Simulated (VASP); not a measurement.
# AlB2P3 (P31m) in VASP: relaxation of cell and atoms with PBE

Aim: the relaxation of cell and atoms of AlB2P3 with PBE.

All numbers are computed with VASP 6.6.1; they aren't measurements. Logs are shortened: lines on timing, memory, paths and dates and some standing lists are left out, and cuts for length are marked.

## (1) The cell of the first run

It takes space group P31m (No. 157, trigonal). Conventional cell: a = 5.948 Å, b = 5.948 Å, c = 5.726 Å, α = 90.00°, β = 90.00°, γ = 120.00°. Within 3.0 Å of Al (site symmetry 3) lie 4 P at 2.28 to 2.33 Å. B (site symmetry 3m) has 4 P at 1.94 to 2.09 Å within 2.6 Å. B (site symmetry m) has 4 P at 2.01 to 2.08 Å within 2.7 Å. Within 2.8 Å of P (site symmetry 3m) lie 4 B at 2.08 to 2.09 Å. Within 2.8 Å of P (site symmetry 3) lie 3 B at 2.08 Å and 1 Al at 2.33 Å. Within 2.6 Å of P (site symmetry m) lie 2 B at 1.94 to 2.01 Å and 2 Al at 2.28 Å.

## (2) Relaxation of cell and atoms, PBE

File INCAR:

```
SYSTEM = AlB2P3
ALGO = Normal
EDIFF = 1E-6
EDIFFG = -0.01
ENCUT = 600
GGA = PE
IBRION = 2
ISIF = 3
ISMEAR = 0
LASPH = .TRUE.
LCHARG = .FALSE.
LREAL = .FALSE.
LWAVE = .FALSE.
NELM = 80
NSW = 100
PREC = Accurate
SIGMA = 0.02
```

File KPOINTS:

```
k-points
0
G
  6 6 6
  0 0 0
```

File POSCAR:

```
AlB2P3
1.0
    5.9475300010      0.0000000000      0.0000000000
   -2.9737650005      5.1507120706      0.0000000000
    0.0000000000      0.0000000000      5.7264139844
Al B P
2 4 6
Direct
    0.6666666667      0.3333333333      0.0039178513
    0.3333333333      0.6666666667      0.0039178513
    0.0000000000      0.0000000000      0.9948149332
    0.3220859519      0.0000000000      0.5029879584
    0.0000000000      0.3220859519      0.5029879584
    0.6779140481      0.6779140481      0.5029879584
    0.0000000000      0.0000000000      0.3606145975
    0.6666666667      0.3333333333      0.4109119179
    0.3333333333      0.6666666667      0.4109119179
    0.2949247587      0.0000000000      0.8519823719
    0.0000000000      0.2949247587      0.8519823719
    0.7050752413      0.7050752413      0.8519823719
```

Potentials or basis: VASP PAW PBE potentials, release 64 (Al, B, P).

Command:

```sh
> cat potpaw_PBE.64/Al/POTCAR potpaw_PBE.64/B/POTCAR potpaw_PBE.64/P/POTCAR > POTCAR
> mpirun -np 1 vasp_std > vasp.out
```

OUTCAR:

```text
SYSTEM = AlB2P3
   EDIFF = 1E-6
   EDIFFG = -0.01
   ENCUT = 600
   GGA = PE
   IBRION = 2
   ISIF = 3
   ISMEAR = 0
   LASPH = .TRUE.
   LREAL = .FALSE.
   NELM = 80
   NSW = 100
   PREC = Accurate

 ion  position               nearest neighbor table
   1  0.667  0.333  0.004-  11 2.28  10 2.28  12 2.28   8 2.33
   2  0.333  0.667  0.004-  10 2.28  11 2.28  12 2.28   9 2.33
   3  0.000  0.000  0.995-  11 1.94  12 1.94  10 1.94   7 2.09
   4  0.322  0.000  0.503-  10 2.01   7 2.08   9 2.08   8 2.08
   5  0.000  0.322  0.503-  11 2.01   7 2.08   8 2.08   9 2.08
   6  0.678  0.678  0.503-  12 2.01   7 2.08   8 2.08   9 2.08
   7  0.000  0.000  0.361-   5 2.08   6 2.08   4 2.08   3 2.09
   8  0.667  0.333  0.411-   5 2.08   4 2.08   6 2.08   1 2.33
   9  0.333  0.667  0.411-   4 2.08   5 2.08   6 2.08   2 2.33
  10  0.295  0.000  0.852-   3 1.94   4 2.01   2 2.28   1 2.28
  11  0.000  0.295  0.852-   3 1.94   5 2.01   1 2.28   2 2.28
  12  0.705  0.705  0.852-   3 1.94   6 2.01   1 2.28   2 2.28

  LATTYP: Found a hexagonal cell.
 ALAT       =     5.9475300010
 C/A-ratio  =     0.9628222108

  Lattice vectors:

 A1 = (   5.9475300010,   0.0000000000,   0.0000000000)
 A2 = (  -2.9737650005,   5.1507120706,   0.0000000000)
 A3 = (   0.0000000000,   0.0000000000,   5.7264139844)

Analysis of symmetry for initial positions (statically):
=====================================================================
 Subroutine PRICEL returns:
 Original cell was already a primitive cell.

 Routine SETGRP: Setting up the symmetry group for a
 hexagonal supercell.

 Subroutine GETGRP returns: Found  6 space group operations
 (whereof  6 operations were pure point group operations)
 out of a pool of 24 trial point group operations.

The static configuration has the point symmetry C_3v.

Analysis of symmetry for dynamics (positions and initial velocities):
=====================================================================
 Subroutine PRICEL returns:
 Original cell was already a primitive cell.

 Routine SETGRP: Setting up the symmetry group for a
 hexagonal supercell.

 Subroutine GETGRP returns: Found  6 space group operations
 (whereof  6 operations were pure point group operations)
 out of a pool of 24 trial point group operations.

The dynamic configuration has the point symmetry C_3v.

 Subroutine INISYM returns: Found  6 space group operations
 (whereof  6 operations are pure point group operations),
 and found     1 'primitive' translations

----------------------------------------------------------------------------------------

                                     Primitive cell

  volume of cell :     175.4230

  direct lattice vectors                    reciprocal lattice vectors
     5.947530001  0.000000000  0.000000000     0.168137025  0.097073957  0.000000000
    -2.973765000  5.150712071  0.000000000     0.000000000  0.194147913  0.000000000
     0.000000000  0.000000000  5.726413984     0.000000000  0.000000000  0.174629358

  length of vectors
     5.947530001  5.947530001  5.726413984     0.194147913  0.194147913  0.174629358

  position of ions in fractional coordinates (direct lattice)
     0.666666667  0.333333333  0.003917851
     0.333333333  0.666666667  0.003917851
     0.000000000  0.000000000  0.994814933
     0.322085952  0.000000000  0.502987958
     0.000000000  0.322085952  0.502987958
     0.677914048  0.677914048  0.502987958
     0.000000000  0.000000000  0.360614598
     0.666666667  0.333333333  0.410911918
     0.333333333  0.666666667  0.410911918
     0.294924759  0.000000000  0.851982372
     0.000000000  0.294924759  0.851982372
     0.705075241  0.705075241  0.851982372

  ion indices of the primitive-cell ions
   primitive index   ion index
                 1           1
                 2           2
                 3           3
                 4           4
                 5           5
                 6           6
                 7           7
                 8           8
                 9           9
                10          10
                11          11
                12          12

----------------------------------------------------------------------------------------

 KPOINTS: k-points
[... 71 lines left out ...]
   NSW    =    100    number of steps for IOM
   IBRION =      2    ionic relax: 0-MD 1-quasi-New 2-CG
   NFREE  =      1    steps in history (QN), initial steepest desc. (CG)
   ISIF   =      3    stress and relaxation
   ISYM   =      2    0-nonsym 1-usesym 2-fastsym
   POTIM  = 0.5000    time-step for ionic-motion
   TEBEG  =    0.0;   TEEND  =   0.0 temperature during run
   PSTRESS=    0.0 pullay stress
   NELECT =      48.0000    total number of electrons
   NUPDOWN=      -1.0000    fix difference up-down
   EMIN   =  10.00;   EMAX   =-10.00  energy-range for DOS
   EFERMI =   0.00;   METHOD = LEGACY
   ISMEAR =     0;   SIGMA  =   0.02  broadening in eV -4-tet -1-fermi 0-gaus
   EFERMI_NEDOS =   21; number of points for ismear=-14 and -15
   IALGO  =     38    algorithm
   IMIX   =      4    mixing-type and parameters
     AMIX     =   0.40;   BMIX     =  1.00
     AMIX_MAG =   1.60;   BMIX_MAG =  1.00
  volume/ion in A,a.u.               =      14.62        98.65
  Fermi-wavevector in a.u.,A,eV,Ry     =   1.062820  2.008438 15.368953  1.129586
  Thomas-Fermi vector in A             =   2.198284
   LORBIT       =      0    0 simple, 1 ext, 2 COOP (PROOUT), +10 PAW based schemes
   GGA     = PE    functional components
   LHFCALC =     F    Hartree Fock is set to
   AEXX    =    0.0000 exact exchange contribution
   IVDW    =     0    specifies the selected vdW correction
   LEPSILON=     F    determine dielectric tensor
   LRPA    =     F    only Hartree local field effects (RPA)
 conjugate gradient relaxation of ions
 non-spin polarized calculation
 Gauss-broadening in eV      SIGMA  =   0.02
  energy-cutoff  :      600.00
  volume of cell :      175.42
 maximum number of plane-waves:      5879
   NGX = 23   NGY = 23   NGZ = 23

--------------------------------------- Ionic step        1  -------------------------------------------

 number of electron      48.0000002 magnetization

 Free energy of the ion-electron system (eV)
  ---------------------------------------------------
  ext. energy  EPLUGINS =         0.00000000
  ---------------------------------------------------
  free energy    TOTEN  =       -69.52417618 eV

  energy without entropy =      -69.52417618  energy(sigma->0) =      -69.52417618

------------------------ aborting loop because EDIFF is reached ----------------------------------------

  FORCE on cell =-STRESS in cart. coord.  units (eV):
  Direction    XX          YY          ZZ          XY          YZ          ZX
  --------------------------------------------------------------------------------------
  -------------------------------------------------------------------------------------
  Total       -0.0830313     -0.0830313     -0.1388298      0.0000000      0.0000000      0.0000000
  in kB       -0.7583435     -0.7583435     -1.2679633      0.0000000      0.0000000      0.0000000
  external PRESSURE =      -0.9282168 kB  Pullay stress =       0.0000000 kB

 VOLUME and BASIS-vectors are now :
 -----------------------------------------------------------------------------
  energy-cutoff  :      600.00
  volume of cell :      175.42
      direct lattice vectors                 reciprocal lattice vectors
     5.947530001  0.000000000  0.000000000     0.168137025  0.097073957  0.000000000
    -2.973765000  5.150712071  0.000000000     0.000000000  0.194147913  0.000000000
     0.000000000  0.000000000  5.726413984     0.000000000  0.000000000  0.174629358

 POSITION                                       TOTAL-FORCE (eV/Angst)
 -----------------------------------------------------------------------------------
      2.97377      1.71690      0.02244         0.000000     -0.000000     -0.000531
     -0.00000      3.43381      0.02244         0.000000     -0.000000     -0.000531
      0.00000      0.00000      5.69672         0.000000     -0.000000     -0.048851
      1.91562      0.00000      2.88032         0.002051     -0.000000      0.010368
     -0.95781      1.65897      2.88032        -0.001025      0.001776      0.010368
      2.01596      3.49174      2.88032        -0.001025     -0.001776      0.010368
      0.00000      0.00000      2.06503         0.000000     -0.000000      0.021464
      2.97377      1.71690      2.35305         0.000000     -0.000000     -0.007495
     -0.00000      3.43381      2.35305         0.000000     -0.000000     -0.007495
      1.75407      0.00000      4.87880         0.010971     -0.000000      0.004112
     -0.87704      1.51907      4.87880        -0.005486      0.009501      0.004112
      2.09673      3.63164      4.87880        -0.005486     -0.009501      0.004112
 -----------------------------------------------------------------------------------
    total drift:                                0.000000      0.000000     -0.000383

  FREE ENERGIE OF THE ION-ELECTRON SYSTEM (eV)
  ---------------------------------------------------
  free  energy   TOTEN  =       -69.5241761840 eV

  energy  without entropy=      -69.5241761840  energy(sigma->0) =      -69.52417618

--------------------------------------- Ionic step        2  -------------------------------------------

 number of electron      48.0000002 magnetization

 Free energy of the ion-electron system (eV)
  ---------------------------------------------------
  ext. energy  EPLUGINS =         0.00000000
  ---------------------------------------------------
  free energy    TOTEN  =       -69.52429333 eV

  energy without entropy =      -69.52429333  energy(sigma->0) =      -69.52429333

 E-fermi :   6.8656     XC(G=0): -10.1783

 val. band max:        6.7332819972   @ k =   0.0000   0.0000   0.0000
 cond. band min:       7.6909820254   @ k =   0.5000   0.0000   0.0000
 fundamental gap:      0.9577000282
 Fermi energy:         6.8656010087

 k-point     1 :       0.0000    0.0000    0.0000
  band No.  band energies     occupation
      1      -7.7671      2.00000
      2      -5.2703      2.00000
      3      -4.3259      2.00000
      4      -4.2687      2.00000
      5      -4.2687      2.00000
      6      -4.0678      2.00000
[... 805 lines left out ...]
     30       9.6596      0.00000
     31       9.8439      0.00000

 [... further k-points ...]

------------------------ aborting loop because EDIFF is reached ----------------------------------------

  FORCE on cell =-STRESS in cart. coord.  units (eV):
  Direction    XX          YY          ZZ          XY          YZ          ZX
  --------------------------------------------------------------------------------------
  -------------------------------------------------------------------------------------
  Total        0.0718074      0.0718074      0.1009384      0.0000000      0.0000000     -0.0000000
  in kB        0.6566373      0.6566373      0.9230232      0.0000000      0.0000000     -0.0000000
  external PRESSURE =       0.7454326 kB  Pullay stress =       0.0000000 kB

 VOLUME and BASIS-vectors are now :
 -----------------------------------------------------------------------------
  energy-cutoff  :      600.00
  volume of cell :      175.21
      direct lattice vectors                 reciprocal lattice vectors
     5.945544690  0.000000000  0.000000000     0.168193169  0.097106371 -0.000000000
    -2.972772345  5.148992740  0.000000000     0.000000000  0.194212742  0.000000000
     0.000000000  0.000000000  5.723217921     0.000000000  0.000000000  0.174726878

 POSITION                                       TOTAL-FORCE (eV/Angst)
 -----------------------------------------------------------------------------------
      2.97277      1.71633      0.02240        -0.000000      0.000000      0.004348
     -0.00000      3.43266      0.02240        -0.000000     -0.000000      0.004348
      2.97277      5.14899      5.69119        -0.000000      0.000000     -0.007448
     -1.05770      5.14899      2.87921         0.004796     -0.000000      0.000287
     -0.95754      1.65850      2.87921        -0.002398      0.004153      0.000287
      2.01523      3.49049      2.87921        -0.002398     -0.004153      0.000287
      2.97277      5.14899      2.06491        -0.000000     -0.000000      0.001174
      2.97277      1.71633      2.35138        -0.000000     -0.000000      0.003289
     -0.00000      3.43266      2.35138        -0.000000      0.000000      0.003289
     -1.21875      5.14899      4.87628         0.005400      0.000000     -0.003287
     -0.87701      1.51902      4.87628        -0.002700      0.004676     -0.003287
      2.09576      3.62997      4.87628        -0.002700     -0.004676     -0.003287
 -----------------------------------------------------------------------------------
    total drift:                                0.000000      0.000000     -0.000461

  FREE ENERGIE OF THE ION-ELECTRON SYSTEM (eV)
  ---------------------------------------------------
  free  energy   TOTEN  =       -69.5242933288 eV

  energy  without entropy=      -69.5242933288  energy(sigma->0) =      -69.52429333

 reached required accuracy - stopping structural energy minimisation
```

Run time: 3.2 min. Hardware: 1 thread of Intel Xeon Platinum 8488C (Sapphire Rapids), shared host; peak memory 0.44 GiB.

What came out:

* Free energy: -69.5243 eV
* Relaxed volume: 14.60 Å³/atom
* Relaxed cell: a = 5.946 Å, b = 5.946 Å, c = 5.723 Å, α = 90.00°, β = 90.00°, γ = 120.00°
* Space group after relaxing (to 0.1 Å): P31m (No. 157)
* Energy gained by relaxing: 0.0 meV/atom
* Ionic steps: 2
* Pressure after relaxing: 0.1 GPa
* Largest force after relaxing: 0.007 eV/Å
* Band gap on the k mesh: 0.96 eV (least direct gap 1.09 eV)

Forces in eV/Å, atoms in the order of the input:
```
Al   0.000  0.000  0.004
Al   0.000  0.000  0.004
B    0.000  0.000 -0.007
B    0.005  0.000  0.000
B   -0.002  0.004  0.000
B   -0.002 -0.004  0.000
P    0.000  0.000  0.001
P    0.000  0.000  0.003
P    0.000  0.000  0.003
P    0.005  0.000 -0.003
P   -0.003  0.005 -0.003
P   -0.003 -0.005 -0.003
```

The path:
| step | energy change (eV) | largest force (eV/Å) | pressure (GPa) | volume (Å³) |
| --- | --- | --- | --- | --- |
| 1 | 0.0000 | 0.0489 | -0.09 | 175.42 |
| 2 | -0.0001 | 0.0074 | 0.07 | 175.21 |

Final structure:
```xyz
12
Lattice="5.9455 0.0000 0.0000 -2.9728 5.1490 0.0000 0.0000 0.0000 5.7232" Properties=species:S:1:pos:R:3 pbc="T T T"
Al    2.9728    1.7163    0.0224
Al    0.0000    3.4327    0.0224
B     2.9728    5.1490    5.6912
B    -1.0577    5.1490    2.8792
B    -0.9575    1.6585    2.8792
B     2.0152    3.4905    2.8792
P     2.9728    5.1490    2.0649
P     2.9728    1.7163    2.3514
P     0.0000    3.4327    2.3514
P    -1.2188    5.1490    4.8763
P    -0.8770    1.5190    4.8763
P     2.0958    3.6300    4.8763
```
